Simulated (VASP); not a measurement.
A run of VASP 6.6.1:

File INCAR:

```
PREC     = Accurate       # precision mode
ENCUT    = 520            # plane-wave cutoff, eV
EDIFF    = 1E-7           # SCF threshold, eV
ISMEAR   = 0              # smearing method
SIGMA    = 0.1            # smearing width, eV
LREAL    = False          # projectors in reciprocal space
LASPH    = True           # aspherical terms in the spheres
NELM     = 80             # most SCF steps
ALGO     = Normal         # electronic algorithm
ISIF     = 2              # what is computed and relaxed
LWAVE    = False          # write WAVECAR
LCHARG   = False          # write CHGCAR
LDIPOL   = True         
IDIPOL   = 3            
DIPOL    = 0.5 0.5 0.305
GGA      = PE             # functional
IVDW     = 12             # dispersion correction
NBANDS   = 34             # bands
```

Contents of KPOINTS:

```
regular mesh
0
Gamma
  5 5 1
```

Contents of POSCAR:

```
Al12Cl
1.0
    5.6314608543      0.0000000000      0.0000000000
    0.0000000000      5.6314608543      0.0000000000
    0.0000000000      0.0000000000     21.2495691137
Al Cl
12 1
Direct
    0.2500000000      0.2500000000      0.1882391110
    0.2500000000      0.7500000000      0.1882391110
    0.7500000000      0.2500000000      0.1882391110
    0.7500000000      0.7500000000      0.1882391110
    0.0000000000      0.0000000000      0.2857534285
    0.0000000000      0.5000000000      0.2857534285
    0.5000000000      0.0000000000      0.2857534285
    0.5000000000      0.5000000000      0.2857534285
    0.2500000000      0.2500000000      0.3835169113
    0.2500000000      0.7500000000      0.3835169113
    0.7500000000      0.2500000000      0.3835169113
    0.7500000000      0.7500000000      0.3835169113
    0.2500000000      0.5000000000      0.5294022224
```

Potentials or basis: VASP PAW PBE potentials, release 64 (Al, Cl).

Launch:

```bash
$ cat potpaw_PBE.64/Al/POTCAR potpaw_PBE.64/Cl/POTCAR > POTCAR
$ mpirun -np 1 vasp_std > vasp.out
```

Hardware: 1 thread of Intel(R) Xeon(R) 6975P-C (Granite Rapids), on a shared host.

Problem. Estimate the wall time of this run.

Solution. Run time: 4.5 min on 1 thread of Intel(R) Xeon(R) 6975P-C (Granite Rapids) (shared host), peak memory 0.64 GiB. Counts: scf iterations 30, k points 9.
